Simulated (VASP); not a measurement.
Al30Si (a cell with a defect), 31 atoms in the cell. The cell holds a defect, 31 atoms: a = 8.100 Å, b = 8.100 Å, c = 8.100 Å, α = 90.00°, β = 90.00°, γ = 90.00°. 

| Item | Value |
| --- | --- |
| Program | VASP 6.6.1 |
| Task | single point |
| Functional | PBE |
| Potentials or basis | VASP PAW PBE potentials, release 64 (Si, Al) |
| Cutoff | 520 eV |
| k mesh | 2 × 2 × 2 |
| Occupations | fermi-dirac, width 0.15 eV |
| Spin | no spin polarisation |
| Dipole correction | no |
| Further INCAR settings | LREAL = Auto; ALGO = Normal; EDIFF = 1e-07; NBANDS = 68 |

Potentials or basis: VASP PAW PBE potentials, release 64 (Si, Al).

Command:

```console
$ cat potpaw_PBE.64/Si/POTCAR potpaw_PBE.64/Al/POTCAR > POTCAR
$ mpirun -np 1 vasp_std > vasp.out
```

Hardware: 1 thread of Intel Xeon 8481C, on a shared host.

**Question.** How long does it take, and how much memory?

**Answer.** Run time: 6.9 min on 1 thread of Intel Xeon 8481C, with other jobs on the host, peak memory 0.56 GiB. Counts: scf iterations 17, k points 8.
